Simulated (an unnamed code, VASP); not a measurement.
## TiSnTe3: VASP beside the unnamed code

```xyz
5
Lattice="3.8006 2.1943 3.1119 -3.8006 2.1943 3.1119 0.0000 -4.3885 3.1119" Properties=species:S:1:pos:R:3 pbc="T T T"
Ti    0.0000    0.0000    4.6679
Sn    0.0000    0.0000    0.0000
Te    0.0000    2.1943    3.1119
Te   -1.9003   -1.0971    3.1119
Te    1.9003   -1.0971    3.1119
```

Alike in both runs: functional PBE; k mesh 6 × 6 × 6; occupations gaussian, width 0.1 eV; no spin polarisation.

The unnamed code relaxed the structure, and its values are those at the end. VASP's run is a single point on that final structure, the one shown.

|  | VASP | unnamed code |
| --- | --- | --- |
| version | VASP 6.6.1 | unnamed code |
| potentials or method | VASP PAW PBE potentials, release 64 (Ti_sv, Sn_d, Te) | scalar-relativistic, plane waves, PAW |
| plane-wave cutoff (eV) | 500 | 420 |
| valence electrons in the cell | 44 | 74 |

```csv
,VASP,unnamed code,unnamed code less VASP
gap on the k mesh at the Fermi level (eV),none,none,-
pressure (GPa),0.0,0.0,+0.02
```

A gap of «none» marks a metal or a gap that the smearing closes. VASP's potentials hold 44 valence electrons a cell and the unnamed code's 74, so a difference there can come from the potentials and not from the codes.

Neither program's run includes spin-orbit coupling.

How long it took:

|  | VASP | unnamed code |
| --- | --- | --- |
| wall time | not given | 88 s |
| run on | 1 core | 1 thread |
| processor | AMD EPYC 9R45 (Zen 5) | Arm Neoverse V2 |
| launch command | `mpirun -np 1 vasp_std > vasp.out` | `dft run input.yaml --threads 1 --pin off --max-ram 2560MiB --backend cpu --events-out ev --progress --plain --runs-dir out` |

Each time is that of a single run on a host shared with other jobs, which can slow it. The unnamed code's time covers its whole relaxation, of 7 steps. The unnamed code was a development build. These times show the scale of the cost.
